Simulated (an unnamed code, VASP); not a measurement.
## One calculation of TePt, two programs

```
CELL_PARAMETERS angstrom
1.95478 1.12860 6.57101
-1.95478 1.12860 6.57101
0.00000 -2.25719 6.57101
ATOMIC_POSITIONS crystal
Pt 0.12967 0.12967 0.12967
Pt 0.87033 0.87033 0.87033
Te 0.40200 0.40200 0.40200
Te 0.59800 0.59800 0.59800
```

Alike in both runs: task single point; functional PBEsol; k mesh 8 × 8 × 8; occupations fermi-dirac, width 0.05 eV; no spin polarisation.

|  | VASP | unnamed code |
| --- | --- | --- |
| version | VASP 6.6.1 | unnamed code |
| potentials or method | VASP PAW PBE potentials, release 64 (Pt, Te) | unnamed-code PAW |
| plane-wave cutoff (eV) | 520 | 420 |
| valence electrons in the cell | 32 | 68 |

|  | VASP | unnamed code | unnamed code less VASP |
| --- | --- | --- | --- |
| gap on the k mesh at the Fermi level (eV) | none | none | - |
| pressure (GPa) | 5.4 | 5.6 | +0.15 |
| traceless stress, the component that is largest in VASP (GPa) | -1.36 | -1.38 | -0.026 |
| rms of the force components (eV/Å) | 0.268 | 0.270 | +0.0025 |

VASP's potentials were made for PBE, not for PBEsol. Atom by atom the forces differ by 0.003 eV/Å (rms over components). A gap of «none» marks a metal or a gap that the smearing closes. VASP's potentials hold 32 valence electrons a cell and the unnamed code's 68, so a difference there can come from the potentials and not from the codes.

Neither program's run includes spin-orbit coupling.

Cost of the runs:

- unnamed code: 9.7 s of wall time on 1 thread of an Intel Xeon at 2.3 GHz, started by `dft run input.yaml --threads 1 --pin off --max-ram 3584MiB --backend cpu --events-out ev --progress --plain --runs-dir out`.

Each run was timed once on a shared host, so it is rough. A time includes anything else that the run computed. The unnamed code was a development build.
